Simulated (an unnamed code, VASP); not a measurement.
## BaF2 in VASP and in the unnamed code

Contents of INCAR:

```
ALGO = Normal ; EDIFF = 1E-6
ENCUT = 600 ; GGA = PE
GGA_COMPAT = F ; ISIF = 2
ISMEAR = -1 ; LASPH = T
LCHARG = F ; LREAL = F
LWAVE = F ; NBANDS = 19
NELM = 120 ; PREC = Accurate
SIGMA = 0.02
```

The input KPOINTS:

```
k-points
0
Gamma
  8 8 8
```

The input POSCAR:

```
BaF2
1.0
    0.0000000000      3.0352204963      3.0352204963
    3.0352204963      0.0000000000      3.0352204963
    3.0352204963      3.0352204963      0.0000000000
Ba F
1 2
Direct
    0.0000000000      0.0000000000      0.0000000000
    0.2500000000      0.2500000000      0.2500000000
    0.7500000000      0.7500000000      0.7500000000
```

Input for the unnamed code:

```yaml
crystal:
  lattice:
    - [0.0, 3.0352204963, 3.0352204963]
    - [3.0352204963, 0.0, 3.0352204963]
    - [3.0352204963, 3.0352204963, 0.0]
  atoms:
    - { symbol: Ba, position: [0.0, 0.0, 0.0] }
    - { symbol: F, position: [0.25, 0.25, 0.25] }
    - { symbol: F, position: [0.75, 0.75, 0.75] }
kpoints:
  mp_grid: { grid: [8, 8, 8] }
  band_path:
    path:
      - [0.0, 0.0, 0.0]
      - [0.5, 0.0, 0.5]
      - [0.625, 0.25, 0.625]
      - [0.375, 0.375, 0.75]
      - [0.5, 0.5, 0.5]
      - [0.5, 0.25, 0.75]
      - [0.0, 0.239583, -0.239583]
    npoints: 1
hamiltonian:
  xc: pbe
scf:
  occupations: { method: fermi_dirac, width: 0.02 }
  n_extra_bands: 4
output:
  forces: true
  stress: true
  eigenvalues: true
  write_density: true
  write_potential: true
  elf: true
  volumetric_format: npy
```

Change from the starting cell: hydrostatic strain -2.0%.

Alike in both runs: task single point; functional PBE; k mesh 8 × 8 × 8; occupations fermi-dirac, width 0.02 eV; no spin polarisation.

|  | VASP | unnamed code |
| --- | --- | --- |
| version | VASP 6.6.1 | unnamed code |
| potentials or method | VASP PAW PBE potentials, release 64 (Ba_sv, F) | plane waves, PAW |
| plane-wave cutoff (eV) | 600 | 420 |
| valence electrons in the cell | 24 | 24 |

|  | VASP | unnamed code | unnamed code less VASP |
| --- | --- | --- | --- |
| gap on the k mesh at the Fermi level (eV) | 7.04 | 7.11 | +0.074 |
| pressure (GPa) | 7.0 | 5.7 | -1.37 |

The functional is the same, so the differences come from potentials, cutoffs and numerics.

Spin-orbit coupling is off throughout.

How long it took:

|  | VASP | unnamed code |
| --- | --- | --- |
| wall time | not given | 0.93 s |
| run on | 1 core | 2 threads |
| processor | Intel Xeon 6975P-C (Granite Rapids) | AMD EPYC 7R13 (Zen 3) |
| launch command | `mpirun -np 1 vasp_std > vasp.out` | `dft run input.yaml --threads 2 --pin off --max-ram 20275MiB --backend cpu --events-out ev --progress --plain --runs-dir out` |

Each time is that of a single run on a shared host, so it is rough. A time includes anything else that the run computed. The unnamed code was a development build.
